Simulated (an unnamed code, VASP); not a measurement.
## Two plane-wave programs on Re

```
Re
1.0
     2.77477    0.00000    0.00000
    -1.38739    2.40302    0.00000
     0.00000    0.00000    4.48588
Re
2
Direct
  0.33333 0.66667 0.25000
  0.66667 0.33333 0.75000
```

Alike in both runs: functional PBE; k mesh 14 × 14 × 8; occupations fermi-dirac, width 0.08 eV; no spin polarisation.

The unnamed code relaxed the structure, and its values are those at the end. VASP's run is a single point on that final structure, the one shown.

|  | VASP | unnamed code |
| --- | --- | --- |
| version | VASP 6.6.1 | unnamed code |
| potentials or method | VASP PAW PBE potentials, release 64 (Re) | PAW with the unnamed code's default frozen-core files, scalar-relativistic |
| plane-wave cutoff (eV) | 520 | 420 |
| valence electrons in the cell | 14 | 30 |

```tsv
	VASP	unnamed code	unnamed code less VASP
pressure (GPa)	-0.5	0.0	+0.55
```

The functional is the same, so the differences come from potentials, cutoffs and numerics. VASP's potentials hold 14 valence electrons a cell and the unnamed code's 30, so a difference there can come from the potentials and not from the codes.

Spin-orbit coupling is off throughout.

Cost of the runs:

|  | unnamed code | VASP |
| --- | --- | --- |
| wall time | 17 s | not given |
| run on | 1 thread | 1 core |
| processor | Arm Neoverse V1 | Intel Xeon 6975P-C (Granite Rapids) |
| launch command | `dft run input.yaml --threads 1 --pin off --max-ram 2048MiB --backend cpu --events-out ev --progress --plain --runs-dir out` | `mpirun -np 1 vasp_std > vasp.out` |

Each time is that of a single run on a shared host, so it is rough. The unnamed code's time covers its whole relaxation, of 6 steps. The unnamed code was a development build. These times show the scale of the cost.
